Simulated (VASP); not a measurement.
# Zr2HS4 in VASP: notebook

Zr2HS4 is run at these levels: PBE+D3(BJ); tasks: single point.

Program: VASP 6.6.1. These are calculated values, not measurements. Logs are shortened: lines on timing, memory, paths and dates and some standing lists are left out, and cuts for length are marked.

## Step 1: The cell of the first run

The cell holds a slab with vacuum, 14 atoms: a = 7.298 Å, b = 7.298 Å, c = 20.917 Å, α = 90.00°, β = 90.00°, γ = 120.00°.

## Step 2: Single point, PBE+D3(BJ)

INCAR

```
SYSTEM = Zr2HS4
PREC = Accurate ; ENCUT = 400
EDIFF = 1E-6 ; ISMEAR = 0
SIGMA = 0.05 ; LREAL = .FALSE.
LASPH = .TRUE. ; NELM = 120
ALGO = Normal ; ISIF = 2
LWAVE = .FALSE. ; LCHARG = .FALSE.
LDIPOL = .TRUE. ; IDIPOL = 3
DIPOL = 0.5 0.5 0.281 ; GGA = PE
IVDW = 12 ; NBANDS = 62
GGA_COMPAT = .FALSE. ; NELMDL = -8
```

KPOINTS

```
regular mesh
0
G
  6 6 1
  0 0 0
```

POSCAR

```
Zr2HS4
1.0
    7.2976778227      0.0000000000      0.0000000000
   -3.6488389114      6.3199743831      0.0000000000
    0.0000000000      0.0000000000     20.9171506047
S Zr H
8 4 2
Direct
    0.3333333333      0.1666666667      0.1912306354
    0.3333333333      0.6666666667      0.1912306354
    0.8333333333      0.1666666667      0.1912306354
    0.8333333333      0.6666666667      0.1912306354
    0.1666666667      0.3333333333      0.3306927762
    0.1666666667      0.8333333333      0.3306927762
    0.6666666667      0.3333333333      0.3306927762
    0.6666666667      0.8333333333      0.3306927762
    0.0000000000      0.0000000000      0.2609617058
    0.0000000000      0.5000000000      0.2609617058
    0.5000000000      0.0000000000      0.2609617058
    0.5000000000      0.5000000000      0.2609617058
    0.3282564982      0.6565129964      0.3981015752
    0.5050768351      1.0101536703      0.3981015752
```

Potentials or basis: VASP PAW PBE potentials, release 64 (S, Zr_sv, H).

Launch:

```sh
cat potpaw_PBE.64/S/POTCAR potpaw_PBE.64/Zr_sv/POTCAR potpaw_PBE.64/H/POTCAR > POTCAR
mpirun -np 1 vasp_std > vasp.out
```

OUTCAR:

```text
SYSTEM = Zr2HS4
   PREC = Accurate
   ENCUT = 400
   EDIFF = 1E-6
   ISMEAR = 0
   LREAL = .FALSE.
   LASPH = .TRUE.
   NELM = 120
   ISIF = 2
   GGA = PE
   IVDW = 12
   NELMDL = -8
 IVDW          = 12

 ion  position               nearest neighbor table
   1  0.333  0.167  0.191-   9 2.56  12 2.56  11 2.56
   2  0.333  0.667  0.191-  10 2.56  11 2.56  12 2.56
   3  0.833  0.167  0.191-  11 2.56  10 2.56   9 2.56
   4  0.833  0.667  0.191-  12 2.56   9 2.56  10 2.56
   5  0.167  0.333  0.331-  12 2.56   9 2.56  10 2.56
   6  0.167  0.833  0.331-  11 2.56  10 2.56   9 2.56
   7  0.667  0.333  0.331-  10 2.56  11 2.56  12 2.56
   8  0.667  0.833  0.331-   9 2.56  12 2.56  11 2.56
   9  0.000  0.000  0.261-   1 2.56   8 2.56   5 2.56   4 2.56   6 2.56   3 2.56  12 3.65  12 3.65
                            11 3.65  11 3.65  10 3.65  10 3.65
  10  0.000  0.500  0.261-   2 2.56   7 2.56   6 2.56   3 2.56   4 2.56   5 2.56  11 3.65  11 3.65
                            12 3.65  12 3.65   9 3.65   9 3.65
  11  0.500  0.000  0.261-   3 2.56   6 2.56   2 2.56   7 2.56   1 2.56   8 2.56  10 3.65  10 3.65
                             9 3.65   9 3.65  12 3.65  12 3.65
  12  0.500  0.500  0.261-   4 2.56   5 2.56   1 2.56   8 2.56   7 2.56   2 2.56   9 3.65   9 3.65
                            10 3.65  10 3.65  11 3.65  11 3.65
  13  0.328  0.657  0.398-
  14  0.505  0.010  0.398-

  LATTYP: Found a hexagonal cell.
 ALAT       =     7.2976778227
 C/A-ratio  =     2.8662748771

  Lattice vectors:

 A1 = (   7.2976778227,   0.0000000000,   0.0000000000)
 A2 = (  -3.6488389114,   6.3199743831,   0.0000000000)
 A3 = (   0.0000000000,   0.0000000000,  20.9171506047)

Analysis of symmetry for initial positions (statically):
=====================================================================
 Subroutine PRICEL returns:
 Original cell was already a primitive cell.

 Routine SETGRP: Setting up the symmetry group for a
 hexagonal supercell.

 Subroutine GETGRP returns: Found  2 space group operations
 (whereof  2 operations were pure point group operations)
 out of a pool of 24 trial point group operations.

The static configuration has the point symmetry C_1h.

Analysis of symmetry for dynamics (positions and initial velocities):
=====================================================================
 Subroutine PRICEL returns:
 Original cell was already a primitive cell.

 Routine SETGRP: Setting up the symmetry group for a
 hexagonal supercell.

 Subroutine GETGRP returns: Found  2 space group operations
 (whereof  2 operations were pure point group operations)
 out of a pool of 24 trial point group operations.

The dynamic configuration has the point symmetry C_1h.

 Subroutine INISYM returns: Found  2 space group operations
 (whereof  2 operations are pure point group operations),
 and found     1 'primitive' translations

----------------------------------------------------------------------------------------

                                     Primitive cell

  volume of cell :     964.7228

  direct lattice vectors                    reciprocal lattice vectors
     7.297677823  0.000000000  0.000000000     0.137029891  0.079114245  0.000000000
    -3.648838911  6.319974383  0.000000000     0.000000000  0.158228489  0.000000000
     0.000000000  0.000000000 20.917150605     0.000000000  0.000000000  0.047807659

  length of vectors
     7.297677823  7.297677823 20.917150605     0.158228489  0.158228489  0.047807659

  position of ions in fractional coordinates (direct lattice)
     0.333333333  0.166666667  0.191230635
     0.333333333  0.666666667  0.191230635
     0.833333333  0.166666667  0.191230635
     0.833333333  0.666666667  0.191230635
     0.166666667  0.333333333  0.330692776
     0.166666667  0.833333333  0.330692776
     0.666666667  0.333333333  0.330692776
     0.666666667  0.833333333  0.330692776
     0.000000000  0.000000000  0.260961706
     0.000000000  0.500000000  0.260961706
     0.500000000  0.000000000  0.260961706
     0.500000000  0.500000000  0.260961706
     0.328256498  0.656512996  0.398101575
     0.505076835  0.010153670  0.398101575

[... 40 lines left out ...]

 Found     13 irreducible k-points:

 Following reciprocal coordinates:
            Coordinates               Weight
  0.000000  0.000000  0.000000      1.000000
  0.166667  0.000000  0.000000      4.000000
  0.000000  0.166667  0.000000      2.000000
  0.333333  0.000000  0.000000      4.000000
  0.000000  0.333333  0.000000      2.000000
  0.500000  0.000000  0.000000      2.000000
  0.000000  0.500000  0.000000      1.000000
  0.166667  0.166667  0.000000      4.000000
 -0.333333  0.166667  0.000000      2.000000
  0.333333  0.166667  0.000000      4.000000
 -0.166667  0.500000  0.000000      4.000000
  0.500000  0.333333  0.000000      4.000000
  0.333333  0.333333  0.000000      2.000000
   k-points           NKPTS =     13   k-points in BZ     NKDIM =     13   number of bands    NBANDS=     62
   number of dos      NEDOS =    301   number of ions     NIONS =     14
   total plane-waves  NPLWV = 322560
   dimension x,y,z NGX =    48 NGY =   48 NGZ =  140
   dimension x,y,z NGXF=    96 NGYF=   96 NGZF=  280
   ions per type =               8   4   2
   NGX,Y,Z   is equivalent  to a cutoff of  10.93, 10.93, 11.13 a.u.
   NGXF,Y,Z  is equivalent  to a cutoff of  21.87, 21.87, 22.25 a.u.
 SYSTEM =  Zr2HS4
   PREC   = accura    normal or accurate (medium, high low for compatibility)
   ISTART =      0    job   : 0-new  1-cont  2-samecut
   ICHARG =      2    charge: 1-file 2-atom 10-const
   ISPIN  =      1    spin polarized calculation?
   LNONCOLLINEAR =      F non collinear calculations
   LSORBIT =      F    spin-orbit coupling
   LASPH  =      T    aspherical Exc in radial PAW
   ENCUT  =  400.0 eV  29.40 Ry    5.42 a.u.  11.90 11.90 34.11*2*pi/ulx,y,z
   NELM   =    120;   NELMIN=  2; NELMDL= -8     # of ELM steps
   EDIFF  = 0.1E-05   stopping-criterion for ELM
   LREAL  =      F    real-space projection
   EDIFFG = 0.1E-04   stopping-criterion for IOM
   NSW    =      0    number of steps for IOM
   IBRION =     -1    ionic relax: 0-MD 1-quasi-New 2-CG
   NFREE  =      0    steps in history (QN), initial steepest desc. (CG)
   ISIF   =      2    stress and relaxation
   ISYM   =      2    0-nonsym 1-usesym 2-fastsym
   POTIM  = 0.5000    time-step for ionic-motion
   TEBEG  =    0.0;   TEEND  =   0.0 temperature during run
   PSTRESS=    0.0 pullay stress
   NELECT =      98.0000    total number of electrons
   NUPDOWN=      -1.0000    fix difference up-down
   EMIN   =  10.00;   EMAX   =-10.00  energy-range for DOS
   EFERMI =   0.00;   METHOD = LEGACY
   ISMEAR =     0;   SIGMA  =   0.05  broadening in eV -4-tet -1-fermi 0-gaus
   EFERMI_NEDOS =   21; number of points for ismear=-14 and -15
   IALGO  =     38    algorithm
   IMIX   =      4    mixing-type and parameters
     AMIX     =   0.40;   BMIX     =  1.00
     AMIX_MAG =   1.60;   BMIX_MAG =  1.00
  volume/ion in A,a.u.               =      68.91       465.02
  Fermi-wavevector in a.u.,A,eV,Ry     =   0.763864  1.443494  7.938838  0.583488
  Thomas-Fermi vector in A             =   1.863639
   LORBIT       =      0    0 simple, 1 ext, 2 COOP (PROOUT), +10 PAW based schemes
   GGA     = PE    functional components
   LHFCALC =     F    Hartree Fock is set to
   AEXX    =    0.0000 exact exchange contribution
   IVDW    =    12    specifies the selected vdW correction
   LEPSILON=     F    determine dielectric tensor
   LRPA    =     F    only Hartree local field effects (RPA)
 non-spin polarized calculation
 Gauss-broadening in eV      SIGMA  =   0.05
  energy-cutoff  :      400.00
  volume of cell :      964.72
 maximum number of plane-waves:     17598
   NGX = 23   NGY = 23   NGZ = 69

 dipolmoment           0.000000      0.000000     -0.004710 electrons x Angstroem

 number of electron      98.0000015 magnetization

 dipolmoment           0.000000      0.000000      0.021968 electrons x Angstroem

 Free energy of the ion-electron system (eV)
  ---------------------------------------------------
  ext. energy  EPLUGINS =         0.00000000
  ---------------------------------------------------
  free energy    TOTEN  =       -87.35365735 eV

  energy without entropy =      -87.35365322  energy(sigma->0) =      -87.35365528

 E-fermi :  -2.5325     XC(G=0):  -3.2985

 val. band max:       -2.6716471415   @ k =  -0.3333   0.1667   0.0000
 cond. band min:      -2.4079821920   @ k =   0.0000   0.0000   0.0000
 fundamental gap:      0.2636649494
 Fermi energy:        -2.5325119887

 k-point     1 :       0.0000    0.0000    0.0000
  band No.  band energies     occupation
      1     -52.1645      2.00000
      2     -52.0858      2.00000
      3     -52.0746      2.00000
      4     -52.0570      2.00000
      5     -30.3283      2.00000
      6     -30.3132      2.00000
[... 821 lines left out ...]
     60       0.2645      0.00000
     61       0.2763      0.00000
 [bands above 61 left out]

------------------------ aborting loop because EDIFF is reached ----------------------------------------

 vacuum level on the upper side and lower side of the slab       (xc-potential included)        -0.053        -0.125

 Edisp (eV)   -3.16168

 E8    (eV) :    -1.4022

  FORCE on cell =-STRESS in cart. coord.  units (eV):
  Direction    XX          YY          ZZ          XY          YZ          ZX
  --------------------------------------------------------------------------------------
  -------------------------------------------------------------------------------------
  Total       1.08575    -4.87680     0.42707     0.00000    -0.25019     0.00000
  in kB       1.80318    -8.09922     0.70927     0.00000    -0.41551     0.00000
  external pressure =       -1.86 kB  Pullay stress =        0.00 kB

 VOLUME and BASIS-vectors are now :
 -----------------------------------------------------------------------------
  energy-cutoff  :      400.00
  volume of cell :      964.72
      direct lattice vectors                 reciprocal lattice vectors
     7.297677823  0.000000000  0.000000000     0.137029891  0.079114245  0.000000000
    -3.648838911  6.319974383  0.000000000     0.000000000  0.158228489  0.000000000
     0.000000000  0.000000000 20.917150605     0.000000000  0.000000000  0.047807659

 POSITION                                       TOTAL-FORCE (eV/Angst)
 -----------------------------------------------------------------------------------
      1.82442      1.05333      4.00000         0.079842     -0.067027      0.024235
     -0.00000      4.21332      4.00000        -0.000000      0.011788      0.055919
      5.47326      1.05333      4.00000        -0.079842     -0.067027      0.024235
      3.64884      4.21332      4.00000         0.000000     -0.046171     -0.079131
      0.00000      2.10666      6.91715        -0.000000      0.531131      0.627515
     -1.82442      5.26665      6.91715        -0.261994     -0.144223     -0.140858
      3.64884      2.10666      6.91715        -0.000000      0.024950      0.474540
      1.82442      5.26665      6.91715         0.261994     -0.144223     -0.140858
      0.00000      0.00000      5.45858         0.000000     -0.284232     -0.121105
     -1.82442      3.15999      5.45858         0.020052      0.305314     -0.155136
      3.64884      0.00000      5.45858         0.000000     -0.116725     -0.254068
      1.82442      3.15999      5.45858        -0.020052      0.305314     -0.155136
     -0.00000      4.14915      8.32715        -0.000000      0.788251      0.083091
      3.64884      0.06417      8.32715         0.000000     -1.097119     -0.243244
 -----------------------------------------------------------------------------------
    total drift:                                0.000000      0.000000      0.000828

  FREE ENERGIE OF THE ION-ELECTRON SYSTEM (eV)
  ---------------------------------------------------
  free  energy   TOTEN  =       -90.5153390824 eV

  energy  without entropy=      -90.5153349560  energy(sigma->0) =      -90.51533702

 vacuum level on the upper side and lower side of the slab         3.114         3.041
```

It took 26 min on 1 thread of Oxide Virtual Turin-like, shared host; peak memory 0.84 GiB.

Results:

```yaml
Free_energy: -90.5153 eV
Largest_force: 1.124 eV/Å
Band_gap_on_the_k_mesh: 0.26 eV (least direct gap 0.29 eV)
Dispersion_energy_per_atom: -0.226 eV
```

Forces in eV/Å, atoms in the order of the input:
```
S    0.080 -0.067  0.024
S    0.000  0.012  0.056
S   -0.080 -0.067  0.024
S    0.000 -0.046 -0.079
S    0.000  0.531  0.628
S   -0.262 -0.144 -0.141
S    0.000  0.025  0.475
S    0.262 -0.144 -0.141
Zr   0.000 -0.284 -0.121
Zr   0.020  0.305 -0.155
Zr   0.000 -0.117 -0.254
Zr  -0.020  0.305 -0.155
H    0.000  0.788  0.083
H    0.000 -1.097 -0.243
```

Levels at points of the mesh, in eV from the valence-band top:
| k point | band 46 | band 47 | band 48 | band 49 | band 50 | band 51 | band 52 | band 53 |
| --- | --- | --- | --- | --- | --- | --- | --- | --- |
| (0.00, 0.00, 0.00) | -1.60 | -0.70 | -0.69 | -0.09 | 0.26 | 0.46 | 0.67 | 1.05 |
| (0.50, 0.00, 0.00) | -1.53 | -1.29 | -1.22 | -0.18 | 0.53 | 0.85 | 1.02 | 1.65 |
| (0.00, 0.50, 0.00) | -1.52 | -1.30 | -1.21 | -0.14 | 0.35 | 0.87 | 1.17 | 1.65 |

(Part 1 of 2 ends here.)
